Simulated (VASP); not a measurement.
Write the native input for VASP 6.6.1 that does the following.

| Item | Value |
| --- | --- |
| Task | single point |
| Functional | PBE |
| Potentials or basis | VASP PAW PBE potentials, release 64 (B, N) |
| Cutoff | 600 eV |
| k mesh | 6 × 6 × 6 |
| Occupations | gaussian, width 0.01 eV |
| Spin | no spin polarisation |
| Dipole correction | no |
| Further INCAR settings | ALGO = Normal; EDIFF = 1e-06; NBANDS = 11 |

The structure of BN lies in POSCAR:

```
BN
1.0
    0.0000000000      1.8075000000      1.8075000000
    1.8075000000      0.0000000000      1.8075000000
    1.8075000000      1.8075000000      0.0000000000
B N
1 1
Direct
    0.0000000000      0.0000000000      0.0000000000
    0.7500000000      0.7500000000      0.7500000000
```

One way to write it, as run:

INCAR

```
SYSTEM = BN
ALGO = Normal
EDIFF = 1E-6
ENCUT = 600
GGA = PE
GGA_COMPAT = .FALSE.
ISIF = 2
ISMEAR = 0
LASPH = .TRUE.
LCHARG = .FALSE.
LREAL = .FALSE.
LWAVE = .FALSE.
NBANDS = 11
NELM = 120
PREC = Accurate
SIGMA = 0.01
```

KPOINTS

```
k-points
0
G
  6 6 6
  0 0 0
```

Potentials or basis: VASP PAW PBE potentials, release 64 (B, N).

Launch:

```console
$ cat potpaw_PBE.64/B/POTCAR potpaw_PBE.64/N/POTCAR > POTCAR
$ mpirun -np 1 vasp_std > vasp.out
```

It gave:

| Item | Value |
| --- | --- |
| Pressure | 3.1 GPa |
| Band gap on the k mesh | 4.46 eV (least direct gap 8.82 eV) |

Caveat: the k points lie up to 0.50 Å⁻¹ apart.

It took 2.8 s on 1 thread of Intel Xeon 8481C, with other jobs on the host, peak memory 0.11 GiB.
